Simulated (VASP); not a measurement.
Set up this calculation in VASP 6.6.1, as the native input.

* Task: single point
* Functional: PBE
* Potentials or basis: VASP PAW PBE potentials, release 64 (Co, N)
* Cutoff: 600 eV
* k mesh: 6 × 6 × 6
* Occupations: fermi-dirac, width 0.1 eV
* Spin: collinear spin, ferromagnetic start
* Starting moments: [1.7, 0.0, 0.0, 0.0] μB
* Hubbard terms: Co d U = 2.5 eV
* Dipole correction: no
* Further INCAR settings: ALGO = Normal; EDIFF = 1e-06; NBANDS = 24

The structure of CoN3 lies in POSCAR:

```
CoN3
1.0
    3.1974640000      0.0000000000      0.0000000000
    0.0000000000      3.1974640000      0.0000000000
    0.0000000000      0.0000000000      3.1833490000
Co N
1 3
Direct
    0.0000000000      0.0000000000      0.0000000000
    0.5000000000      0.5000000000      0.0000000000
    0.5000000000      0.0000000000      0.5000000000
    0.0000000000      0.5000000000      0.5000000000
```

The input as run:

INCAR

```
SYSTEM = CoN3
PREC = Accurate
ENCUT = 600
EDIFF = 1E-6
ISMEAR = -1
SIGMA = 0.1
LREAL = .False.
LASPH = .True.
NELM = 200
ALGO = Normal
ISIF = 2
LWAVE = .False.
LCHARG = .False.
ISPIN = 2
MAGMOM = 1.7 0 0 0
LORBIT = 11
LMAXMIX = 4
LDAU = .True.
LDAUTYPE = 2
LDAUL = 2 -1
LDAUU = 2.5 0
LDAUJ = 0 0
LDAUPRINT = 1
GGA = PE
NBANDS = 24
GGA_COMPAT = .False.
```

KPOINTS

```
Automatic mesh
0
Gamma
  6 6 6
  0 0 0
```

Potentials or basis: VASP PAW PBE potentials, release 64 (Co, N).

Launch:

```bash
$ cat potpaw_PBE.64/Co/POTCAR potpaw_PBE.64/N/POTCAR > POTCAR
$ mpirun -np 1 vasp_std > vasp.out
```

Results of the run:

The pressure is 2.2 GPa and the net moment is 2.17 μB per cell. The site moments are Co +2.27; N -0.03, -0.02 (each value once) μB and the valence electrons inside the program's atomic spheres are Co 7.87; N 3.39, 3.40 (each value once).

Caveat: a cell with one magnetic atom can't hold antiferromagnetic order, which such compounds often take.

Run time: 92 s on 1 thread of Intel Xeon 8481C (shared host), peak memory 0.21 GiB.
